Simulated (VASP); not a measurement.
# HfO2 in VASP: further runs

The runs below take HfO2 through single point, with PBEsol, r2SCAN+rVV10.

Everything below comes from runs of VASP 6.6.1. Logs are shortened: lines on timing, memory, paths and dates and some standing lists are left out, and cuts for length are marked.

### Step 1. The cell of the first run

The typed cell holds 6 atoms: a = 6.332 Å, b = 6.331 Å, c = 6.327 Å, α = 119.97°, β = 120.02°, γ = 90.02°.

### Step 2. Single point, PBEsol

INCAR

```
SYSTEM = HfO2
ALGO     = Normal         ! electronic algorithm
EDIFF    = 1E-6           ! SCF threshold, eV
ENCUT    = 600            ! plane-wave cutoff, eV
GGA      = PS             ! functional
GGA_COMPAT= .False.      
ISIF     = 2              ! what is computed and relaxed
ISMEAR   = -1             ! smearing method
LASPH    = .True.         ! aspherical terms in the spheres
LCHARG   = .True.         ! write CHGCAR
LELF     = .True.         ! ELF
LREAL    = .False.        ! projectors in reciprocal space
LVHAR    = .True.       
LWAVE    = .False.        ! write WAVECAR
NBANDS   = 31             ! bands
NELM     = 120            ! most SCF steps
PREC     = Accurate       ! precision mode
SIGMA    = 0.05           ! smearing width, eV
```

KPOINTS

```
k-points
0
Gamma
  4 4 4
  0 0 0
```

POSCAR

```
HfO2
1.0
   -3.1668492338      3.1666838049      4.4766403714
    3.1676599917     -3.1643886596      4.4756568804
    3.1639941355      3.1614963916     -4.4751034621
Hf O
2 4
Direct
   -0.0045109544     -0.0032922224     -0.0030815930
    0.7454579564      0.2468654363      0.4968299632
    0.3704711352      0.1227330868      0.2472960471
    0.8714191837      0.6217902085      0.7470034723
    0.8700521323      0.1209732420      0.2464556372
    0.8699488209      0.1216601135      0.7467445930
```

Potentials or basis: VASP PAW PBE potentials, release 64 (Hf_pv, O).

The run is started by

```sh
cat potpaw_PBE.64/Hf_pv/POTCAR potpaw_PBE.64/O/POTCAR > POTCAR
mpirun -np 1 vasp_std > vasp.out
```

OUTCAR:

```text
SYSTEM = HfO2
   EDIFF = 1E-6
   ENCUT = 600
   GGA = PS
   ISIF = 2
   ISMEAR = -1
   LASPH = .True.
   LREAL = .False.
   NELM = 120
   PREC = Accurate

 ion  position               nearest neighbor table
   1  0.995  0.997  0.997-   6 1.94   3 1.94   5 1.94   4 1.94
   2  0.745  0.247  0.497-   6 1.94   5 1.94   3 1.94   4 1.94
   3  0.370  0.123  0.247-   1 1.94   2 1.94
   4  0.871  0.622  0.747-   1 1.94   2 1.94
   5  0.870  0.121  0.246-   2 1.94   1 1.94
   6  0.870  0.122  0.747-   2 1.94   1 1.94

  LATTYP: Found a triclinic cell.
 ALAT       =    10.9641836147
 B/A-ratio  =     0.5775377028
 C/A-ratio  =     0.8160927982
 COS(alpha) =     0.0000495569
 COS(beta)  =     0.4078795065
 COS(gamma) =     0.8662100093

  Lattice vectors:

 A1 = (  -6.3308433693,   0.0051874133,   8.9517438335)
 A2 = (  -3.1668492338,   3.1666838049,   4.4766403714)
 A3 = (  -6.3287990289,  -6.3252879285,  -0.0020903276)

Analysis of symmetry for initial positions (statically):
=====================================================================
 Subroutine PRICEL returns:
 Original cell was already a primitive cell.

 Routine SETGRP: Setting up the symmetry group for a
 triclinic supercell.

 Subroutine GETGRP returns: Found  1 space group operations
 (whereof  1 operations were pure point group operations)
 out of a pool of  2 trial point group operations.

The static configuration has the point symmetry C_1 .

Analysis of symmetry for dynamics (positions and initial velocities):
=====================================================================
 Subroutine PRICEL returns:
 Original cell was already a primitive cell.

 Routine SETGRP: Setting up the symmetry group for a
 triclinic supercell.

 Subroutine GETGRP returns: Found  1 space group operations
 (whereof  1 operations were pure point group operations)
 out of a pool of  2 trial point group operations.

The dynamic configuration has the point symmetry C_1 .

 Subroutine INISYM returns: Found  1 space group operations
 (whereof  1 operations are pure point group operations),
 and found     1 'primitive' translations

----------------------------------------------------------------------------------------

                                     Primitive cell

  volume of cell :     179.3496

  direct lattice vectors                    reciprocal lattice vectors
    -3.166849234  3.166683805  4.476640371     0.000062412  0.157996222  0.111662660
     3.167659992 -3.164388660  4.475656880     0.157926870  0.000044127  0.111688858
     3.163994135  3.161496392 -4.475103462     0.158008833  0.158094616 -0.000054841

  length of vectors
     6.332229418  6.330792203  6.327121725     0.193471858  0.193430347  0.223518907

  position of ions in fractional coordinates (direct lattice)
     0.995489046  0.996707778  0.996918407
     0.745457956  0.246865436  0.496829963
     0.370471135  0.122733087  0.247296047
     0.871419184  0.621790209  0.747003472
     0.870052132  0.120973242  0.246455637
     0.869948821  0.121660113  0.746744593

  ion indices of the primitive-cell ions
   primitive index   ion index
                 1           1
                 2           2
                 3           3
                 4           4
                 5           5
                 6           6

----------------------------------------------------------------------------------------

 KPOINTS: k-points

Automatic generation of k-mesh.
 Grid dimensions read from file:
 generate k-points for:    4    4    4

 Generating k-lattice:

  Cartesian coordinates                     Fractional coordinates (reciprocal lattice)
     0.000015603  0.039499055  0.027915665     0.250000000 -0.000000000  0.000000000
     0.039481717  0.000011032  0.027922215     0.000000000  0.250000000  0.000000000
     0.039502208  0.039523654 -0.000013710     0.000000000 -0.000000000  0.250000000

  Length of vectors
     0.048367964  0.048357587  0.055879727

  Shift w.r.t. Gamma in fractional coordinates (k-lattice)
     0.000000000  0.000000000  0.000000000

 Subroutine IBZKPT returns following result:
 ===========================================

 Found     36 irreducible k-points:

 Following reciprocal coordinates:
            Coordinates               Weight
  0.000000  0.000000  0.000000      1.000000
  0.250000 -0.000000  0.000000      2.000000
  0.500000 -0.000000  0.000000      1.000000
 -0.000000  0.250000  0.000000      2.000000
  0.250000  0.250000  0.000000      2.000000
  0.500000  0.250000  0.000000      2.000000
[... 16 lines left out ...]
  0.000000 -0.250000  0.250000      2.000000
  0.250000 -0.250000  0.250000      2.000000
 [... further k-points ...]
   k-points           NKPTS =     36   k-points in BZ     NKDIM =     36   number of bands    NBANDS=     31
   number of dos      NEDOS =    301   number of ions     NIONS =      6
   total plane-waves  NPLWV = 157464
   dimension x,y,z NGX =    54 NGY =   54 NGZ =   54
   dimension x,y,z NGXF=   108 NGYF=  108 NGZF=  108
   ions per type =               2   4
   NGX,Y,Z   is equivalent  to a cutoff of  14.18, 14.18, 14.19 a.u.
   NGXF,Y,Z  is equivalent  to a cutoff of  28.35, 28.36, 28.38 a.u.
 SYSTEM =  HfO2
   PREC   = accura    normal or accurate (medium, high low for compatibility)
   ISTART =      0    job   : 0-new  1-cont  2-samecut
   ICHARG =      2    charge: 1-file 2-atom 10-const
   ISPIN  =      1    spin polarized calculation?
   LNONCOLLINEAR =      F non collinear calculations
   LSORBIT =      F    spin-orbit coupling
   LASPH  =      T    aspherical Exc in radial PAW
   ENCUT  =  600.0 eV  44.10 Ry    6.64 a.u.  12.65 12.64 12.64*2*pi/ulx,y,z
   NELM   =    120;   NELMIN=  2; NELMDL= -5     # of ELM steps
   EDIFF  = 0.1E-05   stopping-criterion for ELM
   LREAL  =      F    real-space projection
[... 7 lines left out ...]
   TEBEG  =    0.0;   TEEND  =   0.0 temperature during run
   PSTRESS=    0.0 pullay stress
   NELECT =      44.0000    total number of electrons
   NUPDOWN=      -1.0000    fix difference up-down
   EMIN   =  10.00;   EMAX   =-10.00  energy-range for DOS
   EFERMI =   0.00;   METHOD = LEGACY
   ISMEAR =    -1;   SIGMA  =   0.05  broadening in eV -4-tet -1-fermi 0-gaus
   EFERMI_NEDOS =   21; number of points for ismear=-14 and -15
   IALGO  =     38    algorithm
   IMIX   =      4    mixing-type and parameters
     AMIX     =   0.40;   BMIX     =  1.00
     AMIX_MAG =   1.60;   BMIX_MAG =  1.00
  volume/ion in A,a.u.               =      29.89       201.72
  Fermi-wavevector in a.u.,A,eV,Ry     =   1.024847  1.936680 14.290347  1.050311
  Thomas-Fermi vector in A             =   2.158656
   LORBIT       =      0    0 simple, 1 ext, 2 COOP (PROOUT), +10 PAW based schemes
   GGA     = PS    functional components
   LHFCALC =     F    Hartree Fock is set to
   AEXX    =    0.0000 exact exchange contribution
   IVDW    =     0    specifies the selected vdW correction
   LEPSILON=     F    determine dielectric tensor
   LRPA    =     F    only Hartree local field effects (RPA)
 non-spin polarized calculation
  energy-cutoff  :      600.00
  volume of cell :      179.35
 maximum number of plane-waves:      6008
 NGX is ok and might be reduce to    54
   NGX = 25   NGY = 25   NGZ = 25

 number of electron      44.0000000 magnetization

 Free energy of the ion-electron system (eV)
  ---------------------------------------------------
  ext. energy  EPLUGINS =         0.00000000
  ---------------------------------------------------
  free energy    TOTEN  =       -61.36939838 eV

  energy without entropy =      -61.36939838  energy(sigma->0) =      -61.36939838

 E-fermi :  -2.2930     XC(G=0):  -6.1635

 val. band max:       -3.4520503479   @ k =  -0.0000   0.5000   0.0000
 cond. band min:       1.2501784163   @ k =   0.0000   0.0000   0.0000
 fundamental gap:      4.7022287642
 Fermi energy:        -2.2930469074

 k-point     1 :       0.0000    0.0000    0.0000
  band No.  band energies     occupation
      1     -31.7119      2.00000
      2     -31.7114      2.00000
      3     -31.7112      2.00000
      4     -31.5269      2.00000
      5     -31.5263      2.00000
      6     -31.5261      2.00000
[... 23 lines left out ...]
     30       5.7405      0.00000
     31       6.0710      0.00000

 k-point     2 :       0.2500   -0.0000    0.0000
  band No.  band energies     occupation
      1     -31.7140      2.00000
      2     -31.7135      2.00000
      3     -31.6957      2.00000
      4     -31.5432      2.00000
      5     -31.5244      2.00000
      6     -31.5238      2.00000
[... 23 lines left out ...]
     30       5.3404      0.00000
     31       5.3464      0.00000

 k-point     3 :       0.5000   -0.0000    0.0000
  band No.  band energies     occupation
      1     -31.7163      2.00000
      2     -31.7157      2.00000
      3     -31.6754      2.00000
      4     -31.5646      2.00000
      5     -31.5221      2.00000
      6     -31.5214      2.00000
[... 23 lines left out ...]
     30       4.4684      0.00000
     31       4.4713      0.00000

 k-point     4 :      -0.0000    0.2500    0.0000
  band No.  band energies     occupation
      1     -31.7141      2.00000
      2     -31.7136      2.00000
      3     -31.6955      2.00000
      4     -31.5430      2.00000
      5     -31.5245      2.00000
      6     -31.5238      2.00000
[... 635 lines left out ...]
     30       4.4249      0.00000
     31       4.7412      0.00000

 k-point    23 :       0.0000   -0.2500    0.2500
  band No.  band energies     occupation
      1     -31.7136      2.00000
      2     -31.7135      2.00000
      3     -31.6962      2.00000
      4     -31.5436      2.00000
      5     -31.5239      2.00000
      6     -31.5238      2.00000
[... 23 lines left out ...]
     30       5.3377      0.00000
     31       5.3485      0.00000

 k-point    24 :       0.2500   -0.2500    0.2500
  band No.  band energies     occupation
      1     -31.7192      2.00000
      2     -31.7157      2.00000
      3     -31.6698      2.00000
      4     -31.5708      2.00000
      5     -31.5215      2.00000
      6     -31.5186      2.00000
[... 23 lines left out ...]
     30       4.5385      0.00000
     31       4.6507      0.00000

 [... further k-points ...]

------------------------ aborting loop because EDIFF is reached ----------------------------------------

  FORCE on cell =-STRESS in cart. coord.  units (eV):
  Direction    XX          YY          ZZ          XY          YZ          ZX
  --------------------------------------------------------------------------------------
  -------------------------------------------------------------------------------------
  Total       -0.6800306     -0.6592864     -0.6710089      0.0106769     -0.0099797     -0.0035502
  in kB       -6.0748934     -5.8895795     -5.9942994      0.0953792     -0.0891509     -0.0317146
  external PRESSURE =      -5.9862574 kB  Pullay stress =       0.0000000 kB

 VOLUME and BASIS-vectors are now :
 -----------------------------------------------------------------------------
  energy-cutoff  :      600.00
  volume of cell :      179.35
      direct lattice vectors                 reciprocal lattice vectors
    -3.166849234  3.166683805  4.476640371     0.000062412  0.157996222  0.111662660
     3.167659992 -3.164388660  4.475656880     0.157926870  0.000044127  0.111688858
     3.163994135  3.161496392 -4.475103462     0.158008833  0.158094616 -0.000054841

 POSITION                                       TOTAL-FORCE (eV/Angst)
 -----------------------------------------------------------------------------------
      3.15891      3.15018      4.45606         0.000591     -0.000673      0.000471
     -0.00680      3.15018      2.21867         0.000224     -0.000087     -0.000117
     -0.00201      1.56662      1.10110        -0.001313      0.000786     -0.000476
      1.57348      3.15357      3.34103         0.000326     -0.001004     -0.001390
     -1.59234      3.15154      3.33343         0.000450      0.000062      0.001151
     -0.00692      4.73070      1.09720        -0.000278      0.000916      0.000360
 -----------------------------------------------------------------------------------
    total drift:                               -0.000041      0.000395     -0.000229

  FREE ENERGIE OF THE ION-ELECTRON SYSTEM (eV)
  ---------------------------------------------------
  free  energy   TOTEN  =       -61.3693983790 eV

  energy  without entropy=      -61.3693983790  energy(sigma->0) =      -61.36939838
```

Run time: 6.9 min. Hardware: 1 thread of Oxide Virtual Turin-like, shared host; peak memory 0.47 GiB.

Results:

```yaml
Free_energy: -61.3694 eV
Pressure: -0.6 GPa
Band_gap_on_the_k_mesh: 4.70 eV
```

Caveat: the PAW data sets were made with another functional, which shifts forces and pressure a little; spin-orbit coupling is left out, which moves the levels of the heavy elements. A k mesh can miss the band edges.

### Step 3. Single point, r2SCAN+rVV10

POSCAR

```
HfO2
1.0
   -3.1652436166      3.1652436166      4.4804827488
    3.1652436166     -3.1652436166      4.4804827488
    3.1652436166      3.1652436166     -4.4804827488
Hf O
2 4
Direct
    0.0000000000      0.0000000000      0.0000000000
    0.7500000000      0.2500000000      0.5000000000
    0.3750000000      0.1249370105      0.2499370105
    0.8749370105      0.6250000000      0.7499370105
    0.8750629895      0.1250000000      0.2500629895
    0.8750000000      0.1250629895      0.7500629895
```

INCAR.step1

```
SYSTEM = HfO2
PREC = Accurate
ENCUT = 660
ISMEAR = -1
SIGMA = 0.03
LREAL = .False.
LASPH = .True.
NELM = 120
NBANDS = 31
GGA = PE
ALGO = Normal
EDIFF = 1E-5
LWAVE = .True.
LCHARG = .False.
GGA_COMPAT = .False.
```

INCAR.step2

```
SYSTEM = HfO2
PREC = Accurate
ENCUT = 660
EDIFF = 1E-6
ISMEAR = -1
SIGMA = 0.03
LREAL = .False.
LASPH = .True.
NELM = 120
ALGO = Normal
ISIF = 2
LWAVE = .False.
LCHARG = .True.
METAGGA = R2SCAN
LMIXTAU = .True.
LUSE_VDW = .True.
IVDW_NL = 2
BPARAM = 11.95
CPARAM = 0.0093
LELF = .True.
LVHAR = .True.
NBANDS = 31
ISTART = 1
GGA_COMPAT = .False.
```

KPOINTS

```
regular mesh
0
Gamma
  6 6 6
  0 0 0
```

Potentials or basis: VASP PAW PBE potentials, release 64 (Hf_pv, O).

The run is started by

```sh
cat potpaw_PBE.64/Hf_pv/POTCAR potpaw_PBE.64/O/POTCAR > POTCAR
cp INCAR.step1 INCAR
mpirun -np 1 vasp_std > vasp.out
cp INCAR.step2 INCAR
mpirun -np 1 vasp_std > vasp.out
```

Run time: 36 min. Hardware: 1 thread of Oxide Virtual Turin-like, shared host; peak memory 1.1 GiB.

Results (log left out):

* Free energy: -133.5936 eV
* Pressure: -0.8 GPa
* Band gap on the k mesh: 4.99 eV

Levels at points of the mesh, in eV from the valence-band top:
```
           k point  band 20  band 21  band 22  band 23  band 24  band 25
(0.00, 0.00, 0.00)     0.00     0.00     0.00     4.99     6.03     6.03
(0.50, 0.00, 0.00)    -0.35    -0.35     0.00     6.56     6.56     6.63
(0.50, 0.50, 0.00)    -1.02    -0.19    -0.19     6.78     6.78     7.69
(0.50, 0.50, 0.50)    -1.02    -0.19    -0.19     6.78     6.78     7.69
```

Caveat: the PAW data sets were made with another functional, which shifts forces and pressure a little; spin-orbit coupling is left out, which moves the levels of the heavy elements. A k mesh can miss the band edges.
